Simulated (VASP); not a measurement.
# CdGa35N35 (a cell with a defect) in VASP: single point with PBE

Aim: the single point of CdGa35N35 (a cell with a defect) with PBE.

All numbers are computed with VASP 6.6.1; they aren't measurements. Logs are shortened: lines on timing, memory, paths and dates and some standing lists are left out, and cuts for length are marked.

### Step 1. The cell of the first run

The cell holds a defect, 71 atoms: a = 9.656 Å, b = 9.656 Å, c = 10.487 Å, α = 90.00°, β = 90.00°, γ = 120.00°.

### Step 2. Single point, PBE

INCAR

```
SYSTEM = CdGa35N35
PREC = Accurate
ENCUT = 520
EDIFF = 1E-6
ISMEAR = 0
SIGMA = 0.01
LREAL = Auto
LASPH = .TRUE.
NELM = 60
ALGO = Normal
ISIF = 2
LWAVE = .FALSE.
LCHARG = .FALSE.
GGA = PE
NBANDS = 362
NELECT = 640.0
```

KPOINTS

```
Automatic mesh
0
Gamma
  1 1 1
  0.25 0.25 0.25
```

POSCAR

```
CdGa35N35
1.0
    9.6558640382      0.0000000010      0.0000000000
   -4.8279320182      8.3622235510      0.0000000000
    0.0000000000      0.0000000000     10.4870679900
Ga N Cd
35 35 1
Direct
    0.2243120647      0.1108608831      0.2475603899
    0.0914268174      0.1819916322      0.5131461517
    0.2248291143      0.1096625084      0.7519966066
    0.1072579067      0.2166502931      0.9959546021
    0.2251078388      0.4460302153      0.2050177650
    0.0919384734      0.5771054334      0.5130435716
    0.2197512127      0.4433154468      0.7557248735
    0.1073456504      0.5586293658      0.9960500851
    0.2243822620      0.7805726842      0.2475963998
    0.1087363970      0.8883118757      0.5000342789
    0.2248819213      0.7822504893      0.7519322768
    0.1092726353      0.8886589532      1.0000489065
    0.5556129008      0.1114389614      0.2496600118
    0.4478026290      0.2219867959      0.5010245840
    0.5549851061      0.1110110728      0.7504337525
    0.4444080494      0.2216003375      0.9995944797
    0.5585832307      0.4417433876      0.2460838780
    0.5545915809      0.4425814835      0.7522491239
    0.4495354159      0.5588543991      0.9933841864
    0.5586147185      0.7840981434      0.2456242712
    0.4475960193      0.8945484853      0.5009695283
    0.5545798789      0.7790004919      0.7522337553
    0.4444322413      0.8911529757      0.9995245720
    0.8880175763      0.1111075330      0.2481162327
    0.7759173217      0.2218057067      0.5013285221
    0.8827210612      0.1079588050      0.7518484896
    0.7759549612      0.2219521653      1.0003050718
    0.8881410930      0.4437241105      0.2482664935
    0.7734948474      0.5549004777      0.4992076102
    0.8828070736      0.4414677416      0.7518113731
    0.7782266527      0.5570652138      0.9996675838
    0.8888665361      0.7777830670      0.2487673445
    0.7732581022      0.8856049932      0.4992946682
    0.8873547994      0.7769689037      0.7495538601
    0.7781903192      0.8889682644      0.9995449746
    0.2243673193      0.1125011780      0.4371903507
    0.1106420196      0.2201788227      0.1884133830
    0.2217694987      0.1104420042      0.9382840340
    0.1094400163      0.2210298270      0.6915241331
    0.1109198566      0.5575634495      0.1884324212
    0.2191891371      0.4436169120      0.9452858499
    0.1095889936      0.5555350378      0.6913782296
    0.2241886002      0.7799622661      0.4371842160
    0.1111205982      0.8889993181      0.1885448243
    0.2218662270      0.7794930785      0.9382380910
    0.1102342530      0.8886038821      0.6871968819
    0.5566579956      0.1125338125      0.4376286769
    0.4437931830      0.2205335632      0.1863949193
    0.5554128034      0.1118511294      0.9375327796
    0.4441385544      0.2218638127      0.6882464635
    0.5613532218      0.4328331434      0.4298272322
    0.4502110348      0.5588524448      0.1874571416
    0.5565633382      0.4435740509      0.9398359776
    0.4395524347      0.5531080267      0.7066213668
    0.5613985226      0.7978392685      0.4291549464
    0.4438762191      0.8905780818      0.1863188032
    0.5565947434      0.7813013699      0.9397934678
    0.4441975784      0.8893457253      0.6882228833
    0.8909566068      0.1150056498      0.4371316435
    0.7782272159      0.2225007558      0.1885363997
    0.8867362365      0.1106516405      0.9382385477
    0.7769320472      0.2217768379      0.6881051539
    0.8910826058      0.4435596507      0.4372715568
    0.7806961308      0.5567239403      0.1869462179
    0.8868269508      0.4438654086      0.9382142585
    0.7761153766      0.5548386863      0.6870201439
    0.8878550116      0.7777168643      0.4376568668
    0.7807099845      0.8907260267      0.1868374809
    0.8884749805      0.7781569354      0.9371165593
    0.7760413507      0.8878921049      0.6870400903
    0.4449615315      0.5571957473      0.5012573413
```

Potentials or basis: VASP PAW PBE potentials, release 64 (Ga_d, N, Cd).

The run is started by

```console
$ cat potpaw_PBE.64/Ga_d/POTCAR potpaw_PBE.64/N/POTCAR potpaw_PBE.64/Cd/POTCAR > POTCAR
$ mpirun -np 1 vasp_std > vasp.out
```

OUTCAR:

```text
SYSTEM = CdGa35N35
   PREC = Accurate
   ENCUT = 520
   EDIFF = 1E-6
   ISMEAR = 0
   LREAL = Auto
   LASPH = .TRUE.
   NELM = 60
   ISIF = 2
   GGA = PE
   NELECT = 640.0

 ion  position               nearest neighbor table
   1  0.224  0.111  0.248-  48 1.94  44 1.96  37 1.97  36 1.99
   2  0.091  0.182  0.513-  59 1.88  36 1.90  39 1.90
   3  0.225  0.110  0.752-  50 1.95  38 1.95  46 1.97  39 2.00
   4  0.107  0.217  0.996-  61 1.94  38 1.94  41 1.97  37 2.02   5 2.91
   5  0.225  0.446  0.205-  52 1.89  40 1.90  37 1.90  19 2.91   4 2.91   8 2.92
   6  0.092  0.577  0.513-  63 1.89  43 1.90  42 1.90
   7  0.220  0.443  0.756-  54 1.91  39 1.98  42 1.98  41 1.99  71 3.27
   8  0.107  0.559  0.996-  65 1.94  45 1.94  41 1.97  40 2.02   5 2.92
   9  0.224  0.781  0.248-  56 1.94  44 1.95  40 1.97  43 1.99
  10  0.109  0.888  0.500-  67 1.96  46 1.96  43 1.98  36 1.99
  11  0.225  0.782  0.752-  58 1.95  45 1.95  46 1.97  42 2.00
  12  0.109  0.889  0.000-  69 1.96  45 1.96  38 1.96  44 1.98
  13  0.556  0.111  0.250-  56 1.96  48 1.96  60 1.97  47 1.97
  14  0.448  0.222  0.501-  51 1.92  47 1.94  50 1.96  36 1.98  71 3.25
  15  0.555  0.111  0.750-  49 1.96  58 1.97  50 1.97  62 1.97
  16  0.444  0.222  1.000-  49 1.96  48 1.96  53 1.96  38 1.97
  17  0.559  0.442  0.246-  51 1.93  48 1.95  64 1.96  52 1.98  71 3.29
  18  0.555  0.443  0.752-  54 1.95  50 1.96  53 1.97  66 1.97  71 3.23
  19  0.450  0.559  0.993-  53 1.94  57 1.94  41 1.99  52 2.04   5 2.91
  20  0.559  0.784  0.246-  55 1.93  56 1.95  68 1.96  52 1.98  71 3.28
  21  0.448  0.895  0.501-  55 1.92  47 1.94  58 1.96  43 1.98  71 3.24
  22  0.555  0.779  0.752-  54 1.95  58 1.96  57 1.97  70 1.97  71 3.22
  23  0.444  0.891  1.000-  49 1.96  56 1.96  57 1.96  45 1.97
[... 45 lines left out ...]
  69  0.888  0.778  0.937-  12 1.96  35 1.96  31 1.96  34 1.97
  70  0.776  0.888  0.687-  26 1.96  33 1.97  34 1.97  22 1.97
  71  0.445  0.557  0.501-  51 2.15  55 2.15  54 2.15  33 3.17  29 3.18  22 3.22  18 3.23  21 3.24
                            14 3.25   7 3.27  20 3.28  17 3.29

  LATTYP: Found a hexagonal cell.
 ALAT       =     9.6558640382
 C/A-ratio  =     1.0860828144

  Lattice vectors:

 A1 = (   9.6558640382,   0.0000000010,   0.0000000000)
 A2 = (  -4.8279320182,   8.3622235510,   0.0000000000)
 A3 = (   0.0000000000,   0.0000000000,  10.4870679900)

Analysis of symmetry for initial positions (statically):
=====================================================================
 Subroutine PRICEL returns:
 Original cell was already a primitive cell.

 Routine SETGRP: Setting up the symmetry group for a
 hexagonal supercell.

 Subroutine GETGRP returns: Found  1 space group operations
 (whereof  1 operations were pure point group operations)
 out of a pool of 24 trial point group operations.
[... 242 lines left out ...]
   POTIM  = 0.5000    time-step for ionic-motion
   TEBEG  =    0.0;   TEEND  =   0.0 temperature during run
   PSTRESS=    0.0 pullay stress
   NELECT =     640.0000    total number of electrons
   NUPDOWN=      -1.0000    fix difference up-down
   EMIN   =  10.00;   EMAX   =-10.00  energy-range for DOS
   EFERMI =   0.00;   METHOD = LEGACY
   ISMEAR =     0;   SIGMA  =   0.01  broadening in eV -4-tet -1-fermi 0-gaus
   EFERMI_NEDOS =   21; number of points for ismear=-14 and -15
   IALGO  =     38    algorithm
   IMIX   =      4    mixing-type and parameters
     AMIX     =   0.40;   BMIX     =  1.00
     AMIX_MAG =   1.60;   BMIX_MAG =  1.00
  volume/ion in A,a.u.               =      11.93        80.48
  Fermi-wavevector in a.u.,A,eV,Ry     =   1.491234  2.818024 30.256352  2.223779
  Thomas-Fermi vector in A             =   2.603915
   LORBIT       =      0    0 simple, 1 ext, 2 COOP (PROOUT), +10 PAW based schemes
   GGA     = PE    functional components
   LHFCALC =     F    Hartree Fock is set to
   AEXX    =    0.0000 exact exchange contribution
   IVDW    =     0    specifies the selected vdW correction
   LEPSILON=     F    determine dielectric tensor
   LRPA    =     F    only Hartree local field effects (RPA)
 non-spin polarized calculation
 Gauss-broadening in eV      SIGMA  =   0.01
  energy-cutoff  :      520.00
  volume of cell :      846.77
 maximum number of plane-waves:     22813
   NGX = 35   NGY = 35   NGZ = 39

 number of electron     639.9999862 magnetization

 Free energy of the ion-electron system (eV)
  ---------------------------------------------------
  ext. energy  EPLUGINS =         0.00000000
  ---------------------------------------------------
  free energy    TOTEN  =      -435.57682805 eV

  energy without entropy =     -435.57682805  energy(sigma->0) =     -435.57682805

 E-fermi :   4.8117     XC(G=0): -11.4346

 val. band max:        4.7433386420   @ k =   0.5000  -0.2500   0.2500
 cond. band min:       6.0410908750   @ k =   0.5000  -0.2500   0.2500
 fundamental gap:      1.2977522330
 Fermi energy:         4.8117079681

 k-point     1 :       0.2500    0.2500    0.2500
  band No.  band energies     occupation
      1     -10.7994      2.00000
      2     -10.6550      2.00000
      3     -10.5852      2.00000
      4     -10.5185      2.00000
      5     -10.4359      2.00000
      6     -10.3924      2.00000
[... 1999 lines left out ...]
    331       9.4892      0.00000
    332       9.7279      0.00000
 [bands above 332 left out]

------------------------ aborting loop because EDIFF is reached ----------------------------------------

  FORCE on cell =-STRESS in cart. coord.  units (eV):
  Direction    XX          YY          ZZ          XY          YZ          ZX
  --------------------------------------------------------------------------------------
  -------------------------------------------------------------------------------------
  Total       -9.5580074     -6.8852030     -2.6367652     -2.6391996     -1.0964178     -1.9060467
  in kB      -18.0846848    -13.0274775     -4.9890176     -4.9936239     -2.0745296     -3.6064268
  external PRESSURE =     -12.0337266 kB  Pullay stress =       0.0000000 kB

 VOLUME and BASIS-vectors are now :
 -----------------------------------------------------------------------------
  energy-cutoff  :      520.00
  volume of cell :      846.77
      direct lattice vectors                 reciprocal lattice vectors
     9.655864038  0.000000001  0.000000000     0.103564010  0.059792709  0.000000000
    -4.827932018  8.362223551  0.000000000    -0.000000000  0.119585418  0.000000000
     0.000000000  0.000000000 10.487067990     0.000000000  0.000000000  0.095355537

 POSITION                                       TOTAL-FORCE (eV/Angst)
 -----------------------------------------------------------------------------------
      1.63070      0.92704      2.59618        -0.023489      0.005944      0.003284
      0.00416      1.52185      5.38140        -0.016647      0.012257      0.001093
      1.64148      0.91702      7.88624        -0.005826      0.012753      0.004255
     -0.01031      1.81168     10.44464        -0.003132     -0.004614     -0.002155
      0.02021      3.72980      2.15004         0.008401     -0.004194     -0.010391
     -1.89848      4.82588      5.38032        -0.020335     -0.007847      0.005496
[... 63 lines left out ...]
      3.20667      7.42475      7.20504         0.004019     -0.003892     -0.007580
      1.60638      4.65940      5.25672        -0.048313     -0.020486     -0.028819
 -----------------------------------------------------------------------------------
    total drift:                               -0.006611     -0.001491      0.000089

  FREE ENERGIE OF THE ION-ELECTRON SYSTEM (eV)
  ---------------------------------------------------
  free  energy   TOTEN  =      -435.5768280479 eV

  energy  without entropy=     -435.5768280479  energy(sigma->0) =     -435.57682805
```

It took 1.8 h on 1 thread of Intel Xeon Platinum 8259CL at 2.50GHz (Skylake/Cascade Lake), shared host; peak memory 1.6 GiB.

Results:

```
Free energy   : -435.5768 eV
Largest force : 0.161 eV/Å
```

Forces in eV/Å, atoms in the order of the input:
```
Ga  -0.023  0.006  0.003
Ga  -0.017  0.012  0.001
Ga  -0.006  0.013  0.004
Ga  -0.003 -0.005 -0.002
Ga   0.008 -0.004 -0.010
Ga  -0.020 -0.008  0.005
Ga   0.010  0.021 -0.013
Ga   0.003  0.001 -0.013
Ga   0.002 -0.012 -0.007
Ga  -0.004  0.004  0.003
Ga   0.006 -0.005  0.012
Ga   0.011 -0.003  0.001
Ga  -0.002  0.000  0.016
Ga   0.016  0.010 -0.025
Ga  -0.006  0.008 -0.010
Ga   0.005  0.001  0.003
Ga  -0.018  0.002  0.015
Ga  -0.026  0.003  0.002
Ga   0.005  0.006 -0.012
Ga  -0.018  0.011  0.033
Ga   0.049 -0.031 -0.019
Ga  -0.020 -0.034  0.003
Ga   0.013 -0.017  0.010
Ga  -0.005  0.001  0.020
Ga   0.022 -0.012 -0.008
Ga  -0.008  0.017  0.007
Ga   0.020 -0.005 -0.001
Ga   0.000  0.005 -0.002
Ga  -0.028 -0.006  0.006
Ga   0.002  0.000  0.004
Ga   0.000 -0.018 -0.003
Ga  -0.019  0.008 -0.010
Ga  -0.059  0.022 -0.028
Ga  -0.020  0.002  0.017
Ga  -0.003 -0.003  0.011
N    0.003  0.005 -0.001
N    0.018  0.033  0.006
N    0.020 -0.006 -0.003
N   -0.004 -0.003 -0.036
N   -0.007  0.006  0.026
N    0.005 -0.010 -0.015
N    0.004 -0.009 -0.029
N    0.033 -0.034 -0.002
N   -0.017  0.012  0.000
N    0.005 -0.014 -0.002
N   -0.012  0.006 -0.009
N   -0.005  0.022 -0.009
N   -0.010  0.016  0.006
N    0.005 -0.003 -0.002
N   -0.016  0.003  0.015
N    0.095 -0.116 -0.059
N   -0.021 -0.040 -0.006
N    0.026 -0.015  0.000
N   -0.038  0.012  0.099
N    0.002  0.076  0.002
N   -0.018 -0.002 -0.006
N    0.005 -0.009 -0.003
N   -0.016 -0.005  0.006
N    0.026  0.019  0.022
N   -0.005  0.021  0.010
N    0.009  0.015 -0.011
N   -0.008  0.014  0.006
N    0.052  0.013  0.005
N   -0.010  0.009  0.006
N    0.014  0.009 -0.005
N   -0.007  0.012 -0.005
N    0.030  0.002  0.018
N    0.005 -0.002 -0.003
N    0.016 -0.004 -0.001
N    0.004 -0.004 -0.008
Cd  -0.048 -0.020 -0.029
```

Levels at points of the mesh, in eV from the Fermi level:
```
           k point  band 316  band 317  band 318  band 319  band 320  band 321  band 322  band 323  band 324  band 325
(0.25, 0.25, 0.25)     -0.52     -0.45     -0.33     -0.17     -0.07      1.23      3.16      3.41      3.55      3.85
```

Caveat: the cell carries a net charge on a neutralising background, which shifts energy and pressure; the cell is charged against a uniform background, so pressure and absolute levels hang on convention.
